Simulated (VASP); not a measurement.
# Li6AuO6 (R-3) in VASP: single point with r2SCAN

Aim: the single point of Li6AuO6 with r2SCAN.

All numbers are computed with VASP 6.6.1; they aren't measurements. Logs are shortened: lines on timing, memory, paths and dates and some standing lists are left out, and cuts for length are marked.

### 1 The cell of the first run

Symmetry: R-3, No. 148, trigonal system. Conventional cell: a = 7.722 Å, b = 7.722 Å, c = 6.791 Å, α = 90.00°, β = 90.00°, γ = 120.00°. Within 2.5 Å of O (site symmetry 1) lie 1 Au at 1.88 Å and 5 Li at 1.90 to 2.31 Å. Li (site symmetry 1) has 5 O at 1.90 to 2.31 Å and 8 Li at 2.54 to 3.08 Å and 2 Au at 2.79 to 2.94 Å within 3.1 Å. Au (site symmetry -3) has 6 O at 1.88 Å within 2.5 Å.

### 2 Single point, r2SCAN

POSCAR

```
Li6AuO6
1.0
    3.8611400000      2.2292320000      2.2635440000
   -3.8611400000      2.2292320000      2.2635440000
    0.0000000000     -4.4584640000      2.2635440000
O Li Au
6 6 1
Direct
    0.9366000000      0.2212000000      0.3198000000
    0.3198000000      0.9366000000      0.2212000000
    0.2212000000      0.3198000000      0.9366000000
    0.0634000000      0.7788000000      0.6802000000
    0.6802000000      0.0634000000      0.7788000000
    0.7788000000      0.6802000000      0.0634000000
    0.5912000000      0.2941000000      0.0876000000
    0.0876000000      0.5912000000      0.2941000000
    0.2941000000      0.0876000000      0.5912000000
    0.4088000000      0.7059000000      0.9124000000
    0.9124000000      0.4088000000      0.7059000000
    0.7059000000      0.9124000000      0.4088000000
    0.0000000000      0.0000000000      0.0000000000
```

INCAR.step1

```
SYSTEM = Li6AuO6
ALGO     = Normal         ! electronic algorithm
EDIFF    = 1E-4           ! SCF threshold, eV
ENCUT    = 520            ! plane-wave cutoff, eV
GGA      = PE             ! functional
ISMEAR   = -5             ! smearing method
LASPH    = .True.         ! aspherical terms in the spheres
LCHARG   = .False.        ! write CHGCAR
LREAL    = .False.        ! projectors in reciprocal space
LWAVE    = .True.         ! write WAVECAR
NBANDS   = 44             ! bands
NELM     = 100            ! most SCF steps
PREC     = Accurate       ! precision mode
SIGMA    = 0.1            ! smearing width, eV
```

INCAR.step2

```
SYSTEM = Li6AuO6
ALGO     = Normal         ! electronic algorithm
EDIFF    = 1E-6           ! SCF threshold, eV
ENCUT    = 520            ! plane-wave cutoff, eV
ISIF     = 2              ! what is computed and relaxed
ISMEAR   = -5             ! smearing method
ISTART   = 1            
LASPH    = .True.         ! aspherical terms in the spheres
LCHARG   = .False.        ! write CHGCAR
LMIXTAU  = .True.       
LREAL    = .False.        ! projectors in reciprocal space
LWAVE    = .False.        ! write WAVECAR
METAGGA  = R2SCAN         ! meta-GGA
NBANDS   = 44             ! bands
NELM     = 100            ! most SCF steps
PREC     = Accurate       ! precision mode
SIGMA    = 0.1            ! smearing width, eV
```

KPOINTS

```
k-points
0
Gamma
  5 5 5
  0 0 0
```

Potentials or basis: VASP PAW PBE potentials, release 64 (O, Li_sv, Au).

On the command line:

```
$ cat potpaw_PBE.64/O/POTCAR potpaw_PBE.64/Li_sv/POTCAR potpaw_PBE.64/Au/POTCAR > POTCAR
$ cp INCAR.step1 INCAR
$ mpirun -np 1 vasp_std > vasp.out
$ cp INCAR.step2 INCAR
$ mpirun -np 1 vasp_std > vasp.out
```

OUTCAR:

```text
SYSTEM = Li6AuO6
   EDIFF = 1E-6
   ENCUT = 520
   ISIF = 2
   ISMEAR = -5
   ISTART = 1
   LASPH = .True.
   LREAL = .False.
   METAGGA = R2SCAN
   NELM = 100
   PREC = Accurate

 ion  position               nearest neighbor table
   1  0.937  0.221  0.320-  13 1.88   8 1.90  12 1.92  11 2.01   7 2.02
   2  0.320  0.937  0.221-  13 1.88   9 1.90  10 1.92  12 2.01   8 2.02
   3  0.221  0.320  0.937-  13 1.88   7 1.90  11 1.92  10 2.01   9 2.02
   4  0.063  0.779  0.680-  13 1.88  11 1.90   9 1.92   8 2.01  10 2.02
   5  0.680  0.063  0.779-  13 1.88  12 1.90   7 1.92   9 2.01  11 2.02
   6  0.779  0.680  0.063-  13 1.88  10 1.90   8 1.92   7 2.01  12 2.02
   7  0.591  0.294  0.088-   3 1.90   5 1.92   6 2.01   1 2.02   8 2.54   9 2.54  13 2.79  13 2.94
[... 9 lines left out ...]
  12  0.706  0.912  0.409-   5 1.90   1 1.92   2 2.01   6 2.02  11 2.54  10 2.54  13 2.79  13 2.94

  13  0.000  0.000  0.000-   2 1.88   5 1.88   4 1.88   1 1.88   3 1.88   6 1.88   7 2.79  10 2.79
                             8 2.79  11 2.79   9 2.79  12 2.79   8 2.94  11 2.94   7 2.94  10 2.94

  LATTYP: Found a trigonal (rhomboedric) cell.
 ALAT       =     5.0001508827
 COS(alpha) =    -0.1926001898

  Lattice vectors:

 A1 = (   3.8611400000,   2.2292320000,   2.2635440000)
 A2 = (  -3.8611400000,   2.2292320000,   2.2635440000)
 A3 = (   0.0000000000,  -4.4584640000,   2.2635440000)

Analysis of symmetry for initial positions (statically):
=====================================================================
 Subroutine PRICEL returns:
 Original cell was already a primitive cell.

 Routine SETGRP: Setting up the symmetry group for a
 trigonal (rhombohedral) supercell.

 Subroutine GETGRP returns: Found  6 space group operations
 (whereof  6 operations were pure point group operations)
 out of a pool of 12 trial point group operations.

The static configuration has the point symmetry S_6 .

Analysis of symmetry for dynamics (positions and initial velocities):
=====================================================================
 Subroutine PRICEL returns:
 Original cell was already a primitive cell.

 Routine SETGRP: Setting up the symmetry group for a
 trigonal (rhombohedral) supercell.

 Subroutine GETGRP returns: Found  6 space group operations
 (whereof  6 operations were pure point group operations)
 out of a pool of 12 trial point group operations.

The dynamic configuration has the point symmetry S_6 .

[... 133 lines left out ...]
   EMIN   =  10.00;   EMAX   =-10.00  energy-range for DOS
   EFERMI =   0.00;   METHOD = LEGACY
   ISMEAR =    -5;   SIGMA  =   0.10  broadening in eV -4-tet -1-fermi 0-gaus
   EFERMI_NEDOS =   21; number of points for ismear=-14 and -15
   IALGO  =     38    algorithm
   IMIX   =      4    mixing-type and parameters
     AMIX     =   0.40;   BMIX     =  1.00
     AMIX_MAG =   1.60;   BMIX_MAG =  1.00
  volume/ion in A,a.u.               =       8.99        60.68
  Fermi-wavevector in a.u.,A,eV,Ry     =   1.346198  2.543945 24.657146  1.812249
  Thomas-Fermi vector in A             =   2.474049
   LORBIT       =      0    0 simple, 1 ext, 2 COOP (PROOUT), +10 PAW based schemes
   METAGGA = R2SCAN    functional components
   LHFCALC =     F    Hartree Fock is set to
   AEXX    =    0.0000 exact exchange contribution
   IVDW    =     0    specifies the selected vdW correction
   LEPSILON=     F    determine dielectric tensor
   LRPA    =     F    only Hartree local field effects (RPA)
 non-spin polarized calculation
 Fermi weights with tetrahedron method with Bloechl corrections
  energy-cutoff  :      520.00
  volume of cell :      116.90
 maximum number of plane-waves:      3177
 NGX is ok and might be reduce to    40
   NGX = 19   NGY = 19   NGZ = 19

 number of electron      65.0000014 magnetization

 Free energy of the ion-electron system (eV)
  ---------------------------------------------------
  ext. energy  EPLUGINS =         0.00000000
  ---------------------------------------------------
  free energy    TOTEN  =      -118.70892335 eV

  energy without entropy =     -118.70892335  energy(sigma->0) =     -118.70892335

 E-fermi :   2.2453     XC(G=0): -10.8106

 val. band max:        2.2380073825   @ k =   0.4000   0.0000  -0.2000
 cond. band min:       2.2446608826   @ k =   0.2000  -0.2000  -0.4000
 fundamental gap:      0.0066535001
 Fermi energy:         2.2452872274

 k-point     1 :       0.0000    0.0000    0.0000
  band No.  band energies     occupation
      1     -41.9811      2.00000
      2     -41.9232      2.00000
      3     -41.9180      2.00000
      4     -41.9180      2.00000
      5     -41.9058      2.00000
      6     -41.9058      2.00000
[... 1070 lines left out ...]
     43      15.8339      0.00000
     44      16.3223      0.00000

------------------------ aborting loop because EDIFF is reached ----------------------------------------

  FORCE on cell =-STRESS in cart. coord.  units (eV):
  Direction    XX          YY          ZZ          XY          YZ          ZX
  --------------------------------------------------------------------------------------
  -------------------------------------------------------------------------------------
  Total       11.5512266     11.5512451     12.8365713      0.0000098     -0.0000000      0.0000000
  in kB      158.3170457    158.3172987    175.9335281      0.0001346     -0.0000000      0.0000000
  external PRESSURE =     164.1892908 kB  Pullay stress =       0.0000000 kB

 VOLUME and BASIS-vectors are now :
 -----------------------------------------------------------------------------
  energy-cutoff  :      520.00
  volume of cell :      116.90
      direct lattice vectors                 reciprocal lattice vectors
     3.861140000  2.229232000  2.263544000     0.129495434  0.074764164  0.147261698
    -3.861140000  2.229232000  2.263544000    -0.129495434  0.074764164  0.147261698
     0.000000000 -4.458464000  2.263544000     0.000000000 -0.149528328  0.147261698

 POSITION                                       TOTAL-FORCE (eV/Angst)
 -----------------------------------------------------------------------------------
      2.76226      1.15519      3.34461        -1.611426     -1.804998      1.782334
     -2.38155      1.81459      3.34461         2.368886     -0.493037      1.782334
     -0.38071     -2.96978      3.34461        -0.757460      2.298036      1.782334
     -2.76226     -1.15519      3.44602         1.611426      1.804998     -1.782334
      2.38155     -1.81459      3.44602        -2.368886      0.493037     -1.782334
      0.38071      2.96978      3.44602         0.757460     -2.298036     -1.782334
      1.14714      1.58298      2.20220         0.041349     -0.115529      0.093965
     -1.94447      0.20197      2.20220         0.079377      0.093574      0.093965
      0.79733     -1.78495      2.20220        -0.120726      0.021955      0.093965
     -1.14714     -1.58298      4.58843        -0.041349      0.115529     -0.093965
      1.94447     -0.20197      4.58843        -0.079377     -0.093574     -0.093965
     -0.79733      1.78495      4.58843         0.120726     -0.021955     -0.093965
      0.00000      0.00000      0.00000        -0.000000     -0.000000      0.000000
 -----------------------------------------------------------------------------------
    total drift:                               -0.000000      0.000000     -0.000000

  FREE ENERGIE OF THE ION-ELECTRON SYSTEM (eV)
  ---------------------------------------------------
  free  energy   TOTEN  =      -118.7089233504 eV

  energy  without entropy=     -118.7089233504  energy(sigma->0) =     -118.70892335
```

OUTCAR.step1:

```text
SYSTEM = Li6AuO6
   EDIFF = 1E-4
   ENCUT = 520
   GGA = PE
   ISMEAR = -5
   LASPH = .True.
   LREAL = .False.
   NELM = 100
[... 1350 lines left out ...]
      1.94447     -0.20197      4.58843        -0.065531     -0.082034     -0.129387
     -0.79733      1.78495      4.58843         0.103809     -0.015735     -0.129387
      0.00000      0.00000      0.00000        -0.000000     -0.000000      0.000000
 -----------------------------------------------------------------------------------
    total drift:                               -0.000000      0.000000     -0.000000

  FREE ENERGIE OF THE ION-ELECTRON SYSTEM (eV)
  ---------------------------------------------------
  free  energy   TOTEN  =       -60.5444684113 eV

  energy  without entropy=      -60.5444684113  energy(sigma->0) =      -60.54446841
```

Run time: 11 min. Hardware: 1 thread of Intel Xeon 8259CL, shared host; peak memory 0.32 GiB.

Results:

- Free energy: -118.7089 eV
- Largest force: 3.005 eV/Å
- Band gap on the k mesh: zero (an odd number of electrons rules out a gap without spin polarisation)

Forces on the atoms (eV/Å):
```
O   -1.611 -1.805  1.782
O    2.369 -0.493  1.782
O   -0.757  2.298  1.782
O    1.611  1.805 -1.782
O   -2.369  0.493 -1.782
O    0.757 -2.298 -1.782
Li   0.041 -0.116  0.094
Li   0.079  0.094  0.094
Li  -0.121  0.022  0.094
Li  -0.041  0.116 -0.094
Li  -0.079 -0.094 -0.094
Li   0.121 -0.022 -0.094
Au   0.000  0.000  0.000
```

Caveat: the cutoff is under 1.25 times the usual one of these potentials, so pressure, stress and relaxed cells hold a basis-set (Pulay) error; the PAW data sets were made with another functional, which shifts forces and pressure a little; spin-orbit coupling is left out, which moves the levels of the heavy elements; an odd number of electrons without spin polarisation forces a metal; a magnetic or distorted state may lie lower; tetrahedron occupations give inexact forces and stress in metals.
